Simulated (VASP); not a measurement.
# FeO (C2/m) in VASP: notebook

Runs on FeO. Level: PBEsol. Tasks: single point.

Everything below comes from runs of VASP 6.6.1. Logs are shortened: lines on timing, memory, paths and dates and some standing lists are left out, and cuts for length are marked.

## (1) The cell of the first run

Symmetry: C2/m, No. 12, monoclinic system. Conventional cell: a = 5.329 Å, b = 3.028 Å, c = 5.239 Å, α = 90.00°, β = 92.55°, γ = 90.00°. Within 2.8 Å of Fe (site symmetry 2/m) lie 6 O at 2.15 to 2.19 Å and 2 Fe at 2.62 Å. Within 2.9 Å of Fe (site symmetry 2/m) lie 6 O at 2.18 to 2.28 Å and 2 Fe at 2.62 Å. Within 2.8 Å of O (site symmetry m) lie 6 Fe at 2.15 to 2.28 Å.

## (2) Single point, PBEsol, collinear spin, ferromagnetic start (10.56 Å³/atom)

Input file INCAR:

```
ALGO = Normal
EDIFF = 1E-7
ENCUT = 520
GGA = PS
ISIF = 2
ISMEAR = -1
ISPIN = 2
LASPH = T
LCHARG = F
LMAXMIX = 4
LORBIT = 11
LREAL = F
LWAVE = F
MAGMOM = 3 3 0 0
NBANDS = 26
NELM = 150
PREC = Accurate
SIGMA = 0.05
```

Input file KPOINTS:

```
k-points
0
Gamma
  10 10 5
```

Input file POSCAR:

```
FeO
1.0
    2.6643590280     -1.5141986179      0.0000000000
    2.6643590280      1.5141986179      0.0000000000
   -0.2327383956      0.0000000000      5.2340825049
Fe O
2 2
Direct
    0.0000000000      0.0000000000      0.5000000000
    0.0000000000      0.0000000000      0.0000000000
    0.3354670000      0.3354670000      0.7442990000
    0.6645330000      0.6645330000      0.2557010000
```

Potentials or basis: VASP PAW PBE potentials, release 64 (Fe, O).

Run with:

```
cat potpaw_PBE.64/Fe/POTCAR potpaw_PBE.64/O/POTCAR > POTCAR
mpirun -np 1 vasp_std > vasp.out
```

OUTCAR:

```text
EDIFF = 1E-7
   ENCUT = 520
   GGA = PS
   ISIF = 2
   ISMEAR = -1
   ISPIN = 2
   LASPH = T
   LORBIT = 11
   LREAL = F
   NELM = 150
   PREC = Accurate

 ion  position               nearest neighbor table
   1  0.000  0.000  0.500-   3 2.15   4 2.15   4 2.19   4 2.19   3 2.19   3 2.19   2 2.62   2 2.62

   2  0.000  0.000  0.000-   4 2.18   4 2.18   3 2.18   3 2.18   3 2.28   4 2.28   1 2.62   1 2.62

   3  0.335  0.335  0.744-   1 2.15   2 2.18   2 2.18   1 2.19   1 2.19   2 2.28
   4  0.665  0.665  0.256-   1 2.15   2 2.18   2 2.18   1 2.19   1 2.19   2 2.28

  LATTYP: Found a base centered monoclinic cell.
 ALAT       =     5.3287180560
 B/A-ratio  =     0.5683162824
 C/A-ratio  =     0.9832110388
 COS(beta)  =    -0.0444220450

  Lattice vectors:

 A1 = (   2.6643590280,  -1.5141986179,   0.0000000000)
 A2 = (   2.6643590280,   1.5141986179,   0.0000000000)
 A3 = (  -0.2327383956,   0.0000000000,   5.2340825049)

Analysis of symmetry for initial positions (statically):
=====================================================================
 Subroutine PRICEL returns:
 Original cell was already a primitive cell.

 Routine SETGRP: Setting up the symmetry group for a
 base centered monoclinic supercell.

 Subroutine GETGRP returns: Found  4 space group operations
 (whereof  4 operations were pure point group operations)
 out of a pool of  4 trial point group operations.

The static configuration has the point symmetry C_2h.

Analysis of symmetry for dynamics (positions and initial velocities):
=====================================================================
 Subroutine PRICEL returns:
 Original cell was already a primitive cell.

 Routine SETGRP: Setting up the symmetry group for a
 base centered monoclinic supercell.

 Subroutine GETGRP returns: Found  4 space group operations
 (whereof  4 operations were pure point group operations)
 out of a pool of  4 trial point group operations.

The dynamic configuration has the point symmetry C_2h.

Analysis of structural, dynamic, and magnetic symmetry:
=====================================================================
 Subroutine PRICEL returns:
 Original cell was already a primitive cell.

 Routine SETGRP: Setting up the symmetry group for a
 base centered monoclinic supercell.

 Subroutine GETGRP returns: Found  4 space group operations
 (whereof  4 operations were pure point group operations)
 out of a pool of  4 trial point group operations.

The overall configuration has the point symmetry C_2h.

 Subroutine INISYM returns: Found  4 space group operations
 (whereof  4 operations are pure point group operations),
 and found     1 'primitive' translations

----------------------------------------------------------------------------------------

                                     Primitive cell

  volume of cell :      42.2324

  direct lattice vectors                    reciprocal lattice vectors
     2.664359028 -1.514198618  0.000000000     0.187662396 -0.330207672  0.008344585
     2.664359028  1.514198618  0.000000000     0.187662396  0.330207672  0.008344585
    -0.232738396  0.000000000  5.234082505     0.000000000  0.000000000  0.191055452

  length of vectors
     3.064572806  3.064572806  5.239254415     0.379899873  0.379899873  0.191055452

  position of ions in fractional coordinates (direct lattice)
     0.000000000  0.000000000  0.500000000
     0.000000000  0.000000000  0.000000000
     0.335467000  0.335467000  0.744299000
     0.664533000  0.664533000  0.255701000

  ion indices of the primitive-cell ions
   primitive index   ion index
                 1           1
                 2           2
                 3           3
                 4           4

----------------------------------------------------------------------------------------

 KPOINTS: k-points

Automatic generation of k-mesh.
 Grid dimensions read from file:
 generate k-points for:   10   10    5

 Generating k-lattice:

  Cartesian coordinates                     Fractional coordinates (reciprocal lattice)
     0.018766240 -0.033020767  0.000834458     0.100000000  0.000000000  0.000000000
     0.018766240  0.033020767  0.000834458     0.000000000  0.100000000  0.000000000
     0.000000000  0.000000000  0.038211090     0.000000000  0.000000000  0.200000000

  Length of vectors
     0.037989987  0.037989987  0.038211090

  Shift w.r.t. Gamma in fractional coordinates (k-lattice)
     0.000000000  0.000000000  0.000000000

 Subroutine IBZKPT returns following result:
 ===========================================

 Found    141 irreducible k-points:

 Following reciprocal coordinates:
            Coordinates               Weight
  0.000000  0.000000  0.000000      1.000000
  0.100000 -0.000000 -0.000000      4.000000
  0.200000 -0.000000 -0.000000      4.000000
  0.300000  0.000000 -0.000000      4.000000
  0.400000  0.000000 -0.000000      4.000000
  0.500000 -0.000000 -0.000000      2.000000
[... 16 lines left out ...]
  0.300000  0.300000 -0.000000      2.000000
  0.400000  0.300000 -0.000000      4.000000
 [... further k-points ...]
   k-points           NKPTS =    141   k-points in BZ     NKDIM =    141   number of bands    NBANDS=     26
   number of dos      NEDOS =    301   number of ions     NIONS =      4
   total plane-waves  NPLWV =  23040
   dimension x,y,z NGX =    24 NGY =   24 NGZ =   40
   dimension x,y,z NGXF=    48 NGYF=   48 NGZF=   80
   ions per type =               2   2
   NGX,Y,Z   is equivalent  to a cutoff of  13.02, 13.02, 12.69 a.u.
   NGXF,Y,Z  is equivalent  to a cutoff of  26.04, 26.04, 25.38 a.u.
 SYSTEM =  unknown system
   PREC   = accura    normal or accurate (medium, high low for compatibility)
   ISTART =      0    job   : 0-new  1-cont  2-samecut
   ICHARG =      2    charge: 1-file 2-atom 10-const
   ISPIN  =      2    spin polarized calculation?
   LNONCOLLINEAR =      F non collinear calculations
   LSORBIT =      F    spin-orbit coupling
   LASPH  =      T    aspherical Exc in radial PAW
   ENCUT  =  520.0 eV  38.22 Ry    6.18 a.u.   5.70  5.70  9.74*2*pi/ulx,y,z
   NELM   =    150;   NELMIN=  2; NELMDL= -5     # of ELM steps
   EDIFF  = 0.1E-06   stopping-criterion for ELM
   LREAL  =      F    real-space projection
   EDIFFG = 0.1E-05   stopping-criterion for IOM
   NSW    =      0    number of steps for IOM
   IBRION =     -1    ionic relax: 0-MD 1-quasi-New 2-CG
   NFREE  =      0    steps in history (QN), initial steepest desc. (CG)
   ISIF   =      2    stress and relaxation
   ISYM   =      2    0-nonsym 1-usesym 2-fastsym
   POTIM  = 0.5000    time-step for ionic-motion
   TEBEG  =    0.0;   TEEND  =   0.0 temperature during run
   PSTRESS=    0.0 pullay stress
   NELECT =      28.0000    total number of electrons
   NUPDOWN=      -1.0000    fix difference up-down
   EMIN   =  10.00;   EMAX   =-10.00  energy-range for DOS
   EFERMI =   0.00;   METHOD = LEGACY
   ISMEAR =    -1;   SIGMA  =   0.05  broadening in eV -4-tet -1-fermi 0-gaus
   EFERMI_NEDOS =   21; number of points for ismear=-14 and -15
   IALGO  =     38    algorithm
   IMIX   =      4    mixing-type and parameters
     AMIX     =   0.40;   BMIX     =  1.00
     AMIX_MAG =   1.60;   BMIX_MAG =  1.00
  volume/ion in A,a.u.               =      10.56        71.25
  Fermi-wavevector in a.u.,A,eV,Ry     =   1.427509  2.697600 27.725698  2.037781
  Thomas-Fermi vector in A             =   2.547671
   LORBIT       =     11    0 simple, 1 ext, 2 COOP (PROOUT), +10 PAW based schemes
   GGA     = PS    functional components
   LHFCALC =     F    Hartree Fock is set to
   AEXX    =    0.0000 exact exchange contribution
   IVDW    =     0    specifies the selected vdW correction
   LEPSILON=     F    determine dielectric tensor
   LRPA    =     F    only Hartree local field effects (RPA)
 spin polarized calculation
  energy-cutoff  :      520.00
  volume of cell :       42.23
 maximum number of plane-waves:      1149
   NGX = 11   NGY = 11   NGZ = 19

 number of electron      28.0000012 magnetization       8.0023764

 Free energy of the ion-electron system (eV)
  ---------------------------------------------------
  ext. energy  EPLUGINS =         0.00000000
  ---------------------------------------------------
  free energy    TOTEN  =       -31.44349764 eV

  energy without entropy =      -31.41372678  energy(sigma->0) =      -31.42861221

 E-fermi :   5.2243     XC(G=0): -12.0890

 val. band max:        5.2234937138   @ k =  -0.1000  -0.1000   0.4000
 cond. band min:       5.2270365326   @ k =  -0.4000   0.2000   0.2000
 fundamental gap:      0.0035428187
 Fermi energy:         5.2242740650

 spin component 1

 k-point     1 :       0.0000    0.0000    0.0000
  band No.  band energies     occupation
      1     -14.8456      1.00000
      2     -13.8642      1.00000
      3      -3.0114      1.00000
      4      -0.8331      1.00000
      5      -0.8135      1.00000
      6       0.6777      1.00000
[... 685 lines left out ...]
     25      17.6633      0.00000
     26      20.0585      0.00000

 [... further k-points ...]

 spin component 2

 k-point     1 :       0.0000    0.0000    0.0000
  band No.  band energies     occupation
      1     -14.2597      1.00000
      2     -13.2660      1.00000
      3      -2.2454      1.00000
      4       0.7408      1.00000
      5       0.7706      1.00000
      6       2.1511      1.00000
[... 685 lines left out ...]
     25      18.6895      0.00000
     26      21.0466      0.00000

 [... further k-points ...]

------------------------ aborting loop because EDIFF is reached ----------------------------------------

  FORCE on cell =-STRESS in cart. coord.  units (eV):
  Direction    XX          YY          ZZ          XY          YZ          ZX
  --------------------------------------------------------------------------------------
  -------------------------------------------------------------------------------------
  Total       -4.3148117     -4.1364904     -2.9616423      0.0000000      0.0000000      0.1856687
  in kB     -163.6915563   -156.9265599   -112.3561993      0.0000000      0.0000000      7.0437377
  external PRESSURE =    -144.3247718 kB  Pullay stress =       0.0000000 kB

 VOLUME and BASIS-vectors are now :
 -----------------------------------------------------------------------------
  energy-cutoff  :      520.00
  volume of cell :       42.23
      direct lattice vectors                 reciprocal lattice vectors
     2.664359028 -1.514198618  0.000000000     0.187662396 -0.330207672  0.008344585
     2.664359028  1.514198618  0.000000000     0.187662396  0.330207672  0.008344585
    -0.232738396  0.000000000  5.234082505     0.000000000  0.000000000  0.191055452

 POSITION                                       TOTAL-FORCE (eV/Angst)
 -----------------------------------------------------------------------------------
     -0.11637      0.00000      2.61704         0.000000     -0.000000      0.000000
      0.00000      0.00000      0.00000         0.000000      0.000000      0.000000
      1.61438      0.00000      3.89572        -0.009166     -0.000000      0.194687
      3.48160      0.00000      1.33836         0.009166     -0.000000     -0.194687
 -----------------------------------------------------------------------------------
    total drift:                                0.000000     -0.000000     -0.000000

  FREE ENERGIE OF THE ION-ELECTRON SYSTEM (eV)
  ---------------------------------------------------
  free  energy   TOTEN  =       -31.4434976407 eV

  energy  without entropy=      -31.4137267835  energy(sigma->0) =      -31.42861221

 total charge

# of ion       s       p       d       tot
------------------------------------------
    1        0.299   0.367   6.072   6.738
    2        0.288   0.341   6.082   6.710
    3        1.552   3.378   0.000   4.930
    4        1.552   3.378   0.000   4.930
--------------------------------------------------
tot          3.690   7.464  12.154  23.308

 magnetization (x)

# of ion       s       p       d       tot
------------------------------------------
    1        0.019   0.017   3.559   3.596
    2        0.021   0.016   3.522   3.560
    3        0.030   0.292   0.000   0.322
    4        0.030   0.292   0.000   0.322
--------------------------------------------------
tot          0.099   0.618   7.082   7.799
```

Wall time 9.1 min (1 thread of Intel Xeon 8259CL, shared host); peak memory 0.34 GiB.

Results:

| Quantity | Value |
| --- | --- |
| Free energy | -31.4435 eV |
| Pressure | -14.4 GPa |
| Largest force | 0.195 eV/Å |
| Band gap on the k mesh | zero (filled and empty bands overlap) |
| Net moment | 8.00 μB per cell |
| Site moments | Fe +3.60, +3.56; O +0.32 μB |
| Valence electrons inside the program's atomic spheres | Fe 6.74, 6.71; O 4.93 |

Forces on the atoms (eV/Å):
```
Fe   0.000  0.000  0.000
Fe   0.000  0.000  0.000
O   -0.009  0.000  0.195
O    0.009  0.000 -0.195
```

Stress tensor (GPa, compression positive):
```
-16.37   0.00   0.70
  0.00 -15.69   0.00
  0.70   0.00 -11.24
```

Levels at points of the mesh, in eV from the Fermi level:
Spin up:
```
           k point  band 14  band 15  band 16  band 17  band 18  band 19  band 20  band 21  band 22  band 23
(0.00, 0.00, 0.00)    -2.71    -2.69    -1.64    -0.46    -0.37    -0.03     4.39     7.62    13.05    13.47
(0.50, 0.00, 0.00)    -2.64    -2.19    -2.08    -0.48    -0.33     4.66     6.73     7.37     8.45     9.54
(0.50, 0.50, 0.00)    -2.64    -2.28    -2.06    -0.54    -0.31     4.76     6.73     7.31     8.11     9.66
```
Spin down:
| k point | band 7 | band 8 | band 9 | band 10 | band 11 | band 12 | band 13 | band 14 |
| --- | --- | --- | --- | --- | --- | --- | --- | --- |
| (0.00, 0.00, 0.00) | -2.75 | -2.73 | -1.76 | -0.35 | -0.29 | -0.20 | -0.07 | 0.72 |
| (0.50, 0.00, 0.00) | -4.64 | -3.81 | -1.71 | -0.12 | 0.55 | 0.68 | 0.92 | 1.00 |
| (0.50, 0.50, 0.00) | -4.58 | -3.73 | -1.71 | -0.12 | 0.60 | 0.66 | 0.92 | 1.00 |

Caveat: the stress differs along the axes, from -16 to -11 GPa; the PAW data sets were made with another functional, which shifts forces and pressure a little; semilocal functionals often make such compounds metallic where correlation or magnetic order opens a gap, which also shifts bond lengths; the run started ferromagnetic, and an antiferromagnetic order may lie lower in energy. With open d or f shells a metallic result of PBEsol can be an artefact of self-interaction; +U or a hybrid may open a gap.

## (3) Single point, PBEsol, collinear spin, ferromagnetic start

This run uses another cell than the first one, of 10.77 Å³/atom.

Input file INCAR:

```
SYSTEM = FeO
PREC = Accurate ; ENCUT = 520
EDIFF = 1E-7 ; ISMEAR = -1
SIGMA = 0.05 ; LREAL = .FALSE.
LASPH = .TRUE. ; NELM = 150
ALGO = Normal ; ISIF = 2
LWAVE = .FALSE. ; LCHARG = .TRUE.
ISPIN = 2 ; MAGMOM = 3 3 0 0
LORBIT = 11 ; LMAXMIX = 4
GGA = PS ; LELF = .TRUE.
LVHAR = .TRUE. ; NBANDS = 26
```

Input file KPOINTS:

```
regular mesh
0
G
  10 10 5
  0 0 0
```

Input file POSCAR:

```
FeO
1.0
    2.6823620000     -1.5244300000      0.0000000000
    2.6823620000      1.5244300000      0.0000000000
   -0.2343110000      0.0000000000      5.2694490000
Fe O
2 2
Direct
    0.0000000000      0.0000000000      0.5000000000
    0.0000000000      0.0000000000      0.0000000000
    0.3354670000      0.3354670000      0.7442990000
    0.6645330000      0.6645330000      0.2557010000
```

Potentials or basis: VASP PAW PBE potentials, release 64 (Fe, O).

Run with:

```
cat potpaw_PBE.64/Fe/POTCAR potpaw_PBE.64/O/POTCAR > POTCAR
mpirun -np 1 vasp_std > vasp.out
```

Run time: 8.7 min. Hardware: 1 thread of Intel Xeon 8259CL, shared host; peak memory 0.34 GiB.

The run converged. Its results:

- Free energy: -31.3595 eV
- Pressure: -17.1 GPa
- Largest force: 0.180 eV/Å
- Band gap on the k mesh: zero (filled and empty bands overlap)
- Net moment: 8.00 μB per cell
- Site moments: Fe +3.60, +3.56; O +0.32 μB
- Valence electrons inside the program's atomic spheres: Fe 6.71, 6.68; O 4.92

Forces on the atoms (eV/Å):
```
Fe   0.000  0.000  0.000
Fe   0.000  0.000  0.000
O   -0.001  0.000  0.180
O    0.001  0.000 -0.180
```

Stress tensor (GPa, compression positive):
```
-18.65   0.00   0.50
  0.00 -18.10   0.00
  0.50   0.00 -14.55
```

Levels at points of the mesh, in eV from the Fermi level:
Spin up:
| k point | band 16 | band 17 | band 18 | band 19 | band 20 | band 21 |
| --- | --- | --- | --- | --- | --- | --- |
| (0.00, 0.00, 0.00) | -1.69 | -0.51 | -0.43 | -0.14 | 4.32 | 7.44 |
| (0.50, 0.00, 0.00) | -2.12 | -0.55 | -0.39 | 4.58 | 6.54 | 7.19 |
| (0.50, 0.50, 0.00) | -2.10 | -0.61 | -0.37 | 4.67 | 6.54 | 7.14 |
Spin down:
```csv
k point,band 7,band 8,band 9,band 10,band 11,band 12,band 13,band 14
"(0.00, 0.00, 0.00)",-2.70,-2.68,-1.71,-0.34,-0.27,-0.20,-0.07,0.63
"(0.50, 0.00, 0.00)",-4.53,-3.73,-1.65,-0.11,0.52,0.65,0.89,0.97
"(0.50, 0.50, 0.00)",-4.48,-3.66,-1.66,-0.11,0.57,0.64,0.89,0.98
```

Caveat: the cell stands under tension; the PAW data sets were made with another functional, which shifts forces and pressure a little; semilocal functionals often make such compounds metallic where correlation or magnetic order opens a gap, which also shifts bond lengths; the run started ferromagnetic, and an antiferromagnetic order may lie lower in energy.
